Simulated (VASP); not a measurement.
Set up this calculation in VASP 6.6.1, as the native input.

```
Task                   : single point
Functional             : PBE
Potentials or basis    : VASP PAW PBE potentials, release 64 (Pb_d, Se)
Cutoff                 : 500 eV
k mesh                 : 8 × 8 × 8
Occupations            : gaussian, width 0.01 eV
Spin                   : no spin polarisation
Dipole correction      : no
Further INCAR settings : ALGO = Normal; EDIFF = 1e-06; NBANDS = 17
```

The structure of PbSe lies in POSCAR:

```
PbSe
1.0
    0.0000000000      3.0886849869      3.0886849869
    3.0886849869      0.0000000000      3.0886849869
    3.0886849869      3.0886849869      0.0000000000
Pb Se
1 1
Direct
    0.0000000000      0.0000000000      0.0000000000
    0.5000000000      0.5000000000      0.5000000000
```

One way to write it, as run:

INCAR

```
ALGO = Normal
EDIFF = 1E-6
ENCUT = 500
GGA = PE
GGA_COMPAT = False
ISIF = 2
ISMEAR = 0
LASPH = True
LCHARG = False
LREAL = False
LWAVE = False
NBANDS = 17
NELM = 120
PREC = Accurate
SIGMA = 0.01
```

KPOINTS

```
k-points
0
Gamma
  8 8 8
```

Potentials or basis: VASP PAW PBE potentials, release 64 (Pb_d, Se).

The run is started by

```sh
$ cat potpaw_PBE.64/Pb_d/POTCAR potpaw_PBE.64/Se/POTCAR > POTCAR
$ mpirun -np 1 vasp_std > vasp.out
```

It gave:

The pressure is 0.9 GPa and the band gap on the k mesh is 0.38 eV.

Caveat: spin-orbit coupling is left out, which moves the levels of the heavy elements.

Run time: 31 s on 1 thread of Intel Xeon 8259CL, on a shared host, peak memory 0.19 GiB.
